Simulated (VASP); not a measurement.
Na2Ta2AlSi: single point with PBE

The system is Na2Ta2AlSi.

```
Na Ta Al Si
1.0
     4.40268    0.00000    0.00000
    -2.20134    3.81283    0.00000
     0.00000    0.00000   10.36255
Na Ta Al Si
2 2 1 1
Direct
  0.33333 0.66667 0.41972
  0.66667 0.33333 0.58028
  0.00000 0.00000 0.26064
  0.00000 0.00000 0.73936
  0.00000 0.00000 0.00000
  0.00000 0.00000 0.50000
```

The cell was generated, and may not be a known phase.

```json
{
 "Program": "VASP 6.6.1",
 "Task": "single point",
 "Functional": "PBE",
 "Potentials or basis": "VASP PAW PBE potentials, release 64 (Na_pv, Ta_pv, Al, Si)",
 "Cutoff": "500 eV",
 "k mesh": "5 × 5 × 2",
 "Occupations": "gaussian, width 0.2 eV",
 "Spin": "no spin polarisation",
 "Dipole correction": "no",
 "Further INCAR settings": "ALGO = Normal; EDIFF = 1e-06; NBANDS = 30"
}
```

| Item | Value |
| --- | --- |
| Pressure | 0.3 GPa |
| Largest force | 0.060 eV/Å |
| Band gap on the k mesh | zero (an odd number of electrons rules out a gap without spin polarisation) |

Forces on the atoms (eV/Å):
```
Na   0.000  0.000  0.000
Na   0.000  0.000  0.000
Ta   0.000  0.000 -0.060
Ta   0.000  0.000  0.060
Al   0.000  0.000  0.000
Si   0.000  0.000  0.000
```

Stress tensor (GPa, compression positive):
```
0.26 0.00 0.00
0.00 0.26 0.00
0.00 0.00 0.41
```

Levels at points of the mesh, in eV from the Fermi level:
| k point | band 18 | band 19 | band 20 | band 21 | band 22 | band 23 | band 24 | band 25 |
| --- | --- | --- | --- | --- | --- | --- | --- | --- |
| (0.00, 0.00, 0.00) | -0.77 | -0.77 | -0.09 | 0.26 | 0.26 | 0.32 | 0.32 | 0.55 |
| (0.00, 0.00, 0.50) | -0.89 | -0.72 | -0.72 | 0.26 | 0.26 | 0.31 | 0.31 | 0.37 |

Run time: 41 s on 1 thread of Intel Xeon 8481C, on a shared host, peak memory 0.3 GiB.

Caveat: spin-orbit coupling is left out, which moves the levels of the heavy elements.
